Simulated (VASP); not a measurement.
# PtS2 in VASP: further runs

Runs on PtS2. Level: PBE. Tasks: single point.

Everything below comes from runs of VASP 6.6.1. Logs are shortened: lines on timing, memory, paths and dates and some standing lists are left out, and cuts for length are marked.

### Step 1. The cell of the first run

The cell holds a slab with vacuum, 3 atoms: a = 3.467 Å, b = 3.467 Å, c = 29.685 Å, α = 90.00°, β = 90.00°, γ = 120.00°.

### Step 2. Single point, PBE (strain -2.0%)

File INCAR:

```
  ALGO = Normal
  DIPOL = 0.5 0.5 0.303
  EDIFF = 1E-7
  ENCUT = 520
  GGA = PE
  IDIPOL = 3
  ISIF = 2
  ISMEAR = -1
  LASPH = True
  LCHARG = False
  LDIPOL = True
  LREAL = False
  LWAVE = False
  NBANDS = 18
  NELM = 80
  PREC = Accurate
  SIGMA = 0.02
```

File KPOINTS:

```
k-points
0
Gamma
  12 12 1
```

File POSCAR:

```
PtS2
1.0
    3.4672431621      0.0000000000      0.0000000000
   -1.7336215811      3.0027206595      0.0000000000
    0.0000000000      0.0000000000     29.6849614792
Pt S
1 2
Direct
    0.0000000000      0.0000000000      0.3031838194
    0.3333333333      0.6666666667      0.3462565092
    0.6666666667      0.3333333333      0.2601111296
```

Potentials or basis: VASP PAW PBE potentials, release 64 (Pt, S).

On the command line:

```
$ cat potpaw_PBE.64/Pt/POTCAR potpaw_PBE.64/S/POTCAR > POTCAR
$ mpirun -np 1 vasp_std > vasp.out
```

OUTCAR:

```text
EDIFF = 1E-7
   ENCUT = 520
   GGA = PE
   ISIF = 2
   ISMEAR = -1
   LASPH = True
   LREAL = False
   NELM = 80
   PREC = Accurate

 ion  position               nearest neighbor table
   1  0.000  0.000  0.303-   3 2.38   2 2.38   3 2.38   2 2.38   3 2.38   2 2.38
   2  0.333  0.667  0.346-   1 2.38   1 2.38   1 2.38
   3  0.667  0.333  0.260-   1 2.38   1 2.38   1 2.38

  LATTYP: Found a hexagonal cell.
 ALAT       =     3.4672431621
 C/A-ratio  =     8.5615459001

  Lattice vectors:

 A1 = (   3.4672431621,   0.0000000000,   0.0000000000)
 A2 = (  -1.7336215811,   3.0027206595,   0.0000000000)
 A3 = (   0.0000000000,   0.0000000000,  29.6849614792)

Analysis of symmetry for initial positions (statically):
=====================================================================
 Subroutine PRICEL returns:
 Original cell was already a primitive cell.

 Routine SETGRP: Setting up the symmetry group for a
 hexagonal supercell.

 Subroutine GETGRP returns: Found 12 space group operations
 (whereof  6 operations were pure point group operations)
 out of a pool of 24 trial point group operations.

The static configuration has the point symmetry C_3v.
 The point group associated with its full space group is D_3d.

Analysis of symmetry for dynamics (positions and initial velocities):
=====================================================================
 Subroutine PRICEL returns:
 Original cell was already a primitive cell.

 Routine SETGRP: Setting up the symmetry group for a
 hexagonal supercell.

 Subroutine GETGRP returns: Found 12 space group operations
 (whereof  6 operations were pure point group operations)
 out of a pool of 24 trial point group operations.

The dynamic configuration has the point symmetry C_3v.
 The point group associated with its full space group is D_3d.

 Subroutine INISYM returns: Found 12 space group operations
 (whereof  6 operations are pure point group operations),
 and found     1 'primitive' translations

----------------------------------------------------------------------------------------

                                     Primitive cell

  volume of cell :     309.0550

  direct lattice vectors                    reciprocal lattice vectors
     3.467243162  0.000000000  0.000000000     0.288413576  0.166515656  0.000000000
    -1.733621581  3.002720660  0.000000000     0.000000000  0.333031312  0.000000000
     0.000000000  0.000000000 29.684961479     0.000000000  0.000000000  0.033687091

  length of vectors
     3.467243162  3.467243162 29.684961479     0.333031312  0.333031312  0.033687091

  position of ions in fractional coordinates (direct lattice)
     0.000000000  0.000000000  0.303183819
     0.333333333  0.666666667  0.346256509
     0.666666667  0.333333333  0.260111130

  ion indices of the primitive-cell ions
   primitive index   ion index
                 1           1
                 2           2
                 3           3

----------------------------------------------------------------------------------------

 KPOINTS: k-points

Automatic generation of k-mesh.
 Grid dimensions read from file:
 generate k-points for:   12   12    1

 Generating k-lattice:

  Cartesian coordinates                     Fractional coordinates (reciprocal lattice)
     0.024034465  0.013876305  0.000000000     0.083333333  0.000000000  0.000000000
     0.000000000  0.027752609  0.000000000     0.000000000  0.083333333  0.000000000
     0.000000000  0.000000000  0.033687091     0.000000000  0.000000000  1.000000000

  Length of vectors
     0.027752609  0.027752609  0.033687091

  Shift w.r.t. Gamma in fractional coordinates (k-lattice)
     0.000000000  0.000000000  0.000000000

 Subroutine IBZKPT returns following result:
 ===========================================

 Found     19 irreducible k-points:

 Following reciprocal coordinates:
            Coordinates               Weight
  0.000000  0.000000  0.000000      1.000000
  0.083333  0.000000  0.000000      6.000000
  0.166667  0.000000  0.000000      6.000000
  0.250000  0.000000  0.000000      6.000000
  0.333333  0.000000  0.000000      6.000000
  0.416667  0.000000  0.000000      6.000000
[... 11 lines left out ...]
  0.333333  0.250000  0.000000     12.000000
  0.333333  0.333333  0.000000      2.000000
   k-points           NKPTS =     19   k-points in BZ     NKDIM =     19   number of bands    NBANDS=     18
   number of dos      NEDOS =    301   number of ions     NIONS =      3
   total plane-waves  NPLWV = 175616
   dimension x,y,z NGX =    28 NGY =   28 NGZ =  224
   dimension x,y,z NGXF=    56 NGYF=   56 NGZF=  448
   ions per type =               1   2
   NGX,Y,Z   is equivalent  to a cutoff of  13.43, 13.43, 12.54 a.u.
   NGXF,Y,Z  is equivalent  to a cutoff of  26.85, 26.85, 25.09 a.u.
 SYSTEM =  unknown system
   PREC   = accura    normal or accurate (medium, high low for compatibility)
   ISTART =      0    job   : 0-new  1-cont  2-samecut
   ICHARG =      2    charge: 1-file 2-atom 10-const
   ISPIN  =      1    spin polarized calculation?
   LNONCOLLINEAR =      F non collinear calculations
   LSORBIT =      F    spin-orbit coupling
   LASPH  =      T    aspherical Exc in radial PAW
   ENCUT  =  520.0 eV  38.22 Ry    6.18 a.u.   6.45  6.45 55.19*2*pi/ulx,y,z
   NELM   =     80;   NELMIN=  2; NELMDL= -5     # of ELM steps
   EDIFF  = 0.1E-06   stopping-criterion for ELM
   LREAL  =      F    real-space projection
   EDIFFG = 0.1E-05   stopping-criterion for IOM
   NSW    =      0    number of steps for IOM
   IBRION =     -1    ionic relax: 0-MD 1-quasi-New 2-CG
   NFREE  =      0    steps in history (QN), initial steepest desc. (CG)
   ISIF   =      2    stress and relaxation
   ISYM   =      2    0-nonsym 1-usesym 2-fastsym
   POTIM  = 0.5000    time-step for ionic-motion
   TEBEG  =    0.0;   TEEND  =   0.0 temperature during run
   PSTRESS=    0.0 pullay stress
   NELECT =      22.0000    total number of electrons
   NUPDOWN=      -1.0000    fix difference up-down
   EMIN   =  10.00;   EMAX   =-10.00  energy-range for DOS
   EFERMI =   0.00;   METHOD = LEGACY
   ISMEAR =    -1;   SIGMA  =   0.02  broadening in eV -4-tet -1-fermi 0-gaus
   EFERMI_NEDOS =   21; number of points for ismear=-14 and -15
   IALGO  =     38    algorithm
   IMIX   =      4    mixing-type and parameters
     AMIX     =   0.40;   BMIX     =  1.00
     AMIX_MAG =   1.60;   BMIX_MAG =  1.00
  volume/ion in A,a.u.               =     103.02       695.20
  Fermi-wavevector in a.u.,A,eV,Ry     =   0.678480  1.282142  6.263242  0.460335
  Thomas-Fermi vector in A             =   1.756396
   LORBIT       =      0    0 simple, 1 ext, 2 COOP (PROOUT), +10 PAW based schemes
   GGA     = PE    functional components
   LHFCALC =     F    Hartree Fock is set to
   AEXX    =    0.0000 exact exchange contribution
   IVDW    =     0    specifies the selected vdW correction
   LEPSILON=     F    determine dielectric tensor
   LRPA    =     F    only Hartree local field effects (RPA)
 non-spin polarized calculation
  energy-cutoff  :      520.00
  volume of cell :      309.05
 maximum number of plane-waves:      8391
 NGX is ok and might be reduce to    28
   NGX = 13   NGY = 13   NGZ =111

 dipolmoment           0.000000      0.000000     -0.000012 electrons x Angstroem

 number of electron      22.0000001 magnetization

 dipolmoment           0.000000      0.000000      0.000001 electrons x Angstroem

 Free energy of the ion-electron system (eV)
  ---------------------------------------------------
  ext. energy  EPLUGINS =         0.00000000
  ---------------------------------------------------
  free energy    TOTEN  =       -15.39037138 eV

  energy without entropy =      -15.39037138  energy(sigma->0) =      -15.39037138

 E-fermi :  -3.6446     XC(G=0):  -2.2781

 val. band max:       -4.1343314722   @ k =   0.0833   0.0833   0.0000
 cond. band min:      -2.2756972918   @ k =   0.2500   0.2500   0.0000
 fundamental gap:      1.8586341804
 Fermi energy:        -3.6445906586

 k-point     1 :       0.0000    0.0000    0.0000
  band No.  band energies     occupation
      1     -18.3269      2.00000
      2     -16.1683      2.00000
      3      -9.6959      2.00000
      4      -9.6959      2.00000
      5      -9.6768      2.00000
      6      -7.0910      2.00000
[... 10 lines left out ...]
     17       2.2046      0.00000
     18       2.5903      0.00000

 k-point     2 :       0.0833    0.0000    0.0000
  band No.  band energies     occupation
      1     -18.2336      2.00000
      2     -16.1802      2.00000
      3      -9.7106      2.00000
      4      -9.6414      2.00000
      5      -9.5859      2.00000
      6      -7.2294      2.00000
[... 10 lines left out ...]
     17       2.5191      0.00000
     18       2.7715      0.00000

 k-point     3 :       0.1667    0.0000    0.0000
  band No.  band energies     occupation
      1     -17.9651      2.00000
      2     -16.2131      2.00000
      3      -9.7223      2.00000
      4      -9.4998      2.00000
      5      -9.3235      2.00000
      6      -7.6950      2.00000
[... 10 lines left out ...]
     17       2.9767      0.00000
     18       3.1002      0.00000

 k-point     4 :       0.2500    0.0000    0.0000
  band No.  band energies     occupation
      1     -17.5602      2.00000
      2     -16.2569      2.00000
      3      -9.6984      2.00000
      4      -9.3398      2.00000
      5      -8.9674      2.00000
      6      -8.3842      2.00000
[... 270 lines left out ...]
      4      -9.4114      2.00000
      5      -8.7315      2.00000
      6      -8.0464      2.00000
[... 10 lines left out ...]
     17       5.2960      0.00000
     18       5.3791      0.00000

 k-point    18 :       0.3333    0.2500    0.0000
  band No.  band energies     occupation
      1     -16.3919      2.00000
      2     -16.2851      2.00000
      3      -9.9908      2.00000
      4      -9.4484      2.00000
      5      -8.9103      2.00000
      6      -7.8295      2.00000
[... 10 lines left out ...]
     17       5.4798      0.00000
     18       5.8857      0.00000

 k-point    19 :       0.3333    0.3333    0.0000
  band No.  band energies     occupation
      1     -16.2999      2.00000
      2     -16.2999      2.00000
      3      -9.5898      2.00000
      4      -9.4710      2.00000
      5      -9.4710      2.00000
      6      -7.7027      2.00000
[... 10 lines left out ...]
     17       5.4394      0.00000
     18       5.7511      0.00000

------------------------ aborting loop because EDIFF is reached ----------------------------------------

 vacuum level on the upper side and lower side of the slab       (xc-potential included)        -0.008        -0.008

  FORCE on cell =-STRESS in cart. coord.  units (eV):
  Direction    XX          YY          ZZ          XY          YZ          ZX
  --------------------------------------------------------------------------------------
  -------------------------------------------------------------------------------------
  Total        2.4772824      2.4772824      0.2655289     -0.0000000      0.0000000      0.0000000
  in kB       12.8425237     12.8425237      1.3765328     -0.0000000      0.0000000      0.0000000
  external PRESSURE =       9.0205267 kB  Pullay stress =       0.0000000 kB

 VOLUME and BASIS-vectors are now :
 -----------------------------------------------------------------------------
  energy-cutoff  :      520.00
  volume of cell :      309.05
      direct lattice vectors                 reciprocal lattice vectors
     3.467243162  0.000000000  0.000000000     0.288413576  0.166515656  0.000000000
    -1.733621581  3.002720660  0.000000000     0.000000000  0.333031312  0.000000000
     0.000000000  0.000000000 29.684961479     0.000000000  0.000000000  0.033687091

 POSITION                                       TOTAL-FORCE (eV/Angst)
 -----------------------------------------------------------------------------------
      0.00000      0.00000      9.00000         0.000000      0.000000      0.000000
     -0.00000      2.00181     10.27861        -0.000000      0.000000      0.114831
      1.73362      1.00091      7.72139        -0.000000     -0.000000     -0.114831
 -----------------------------------------------------------------------------------
    total drift:                                0.000000     -0.000000      0.000018

  FREE ENERGIE OF THE ION-ELECTRON SYSTEM (eV)
  ---------------------------------------------------
  free  energy   TOTEN  =       -15.3903713799 eV

  energy  without entropy=      -15.3903713799  energy(sigma->0) =      -15.39037138

 vacuum level on the upper side and lower side of the slab         2.154         2.154
```

Wall time 2.4 min (1 thread of AMD EPYC 9R45 (Zen 5), shared host); peak memory 0.45 GiB.

Results:

| Property | Result |
| --- | --- |
| Free energy | -15.3904 eV |
| Largest force | 0.115 eV/Å |
| Band gap on the k mesh | 1.86 eV, indirect (least direct gap 2.06 eV) |

Forces in eV/Å, atoms in the order of the input:
```
Pt   0.000  0.000  0.000
S    0.000  0.000  0.115
S    0.000  0.000 -0.115
```

Levels at points of the mesh, in eV from the valence-band top:
| k point | band 8 | band 9 | band 10 | band 11 | band 12 | band 13 | band 14 | band 15 |
| --- | --- | --- | --- | --- | --- | --- | --- | --- |
| (0.00, 0.00, 0.00) | -0.97 | -0.86 | -0.13 | -0.13 | 3.32 | 3.32 | 5.46 | 5.79 |
| (0.50, 0.00, 0.00) | -2.10 | -1.83 | -1.62 | -1.59 | 3.06 | 3.08 | 5.53 | 6.70 |

Caveat: the cell differs from its parent crystal (strain -2.0%); spin-orbit coupling is left out, which moves the levels of the heavy elements.

(Part 1 of 2 ends here.)
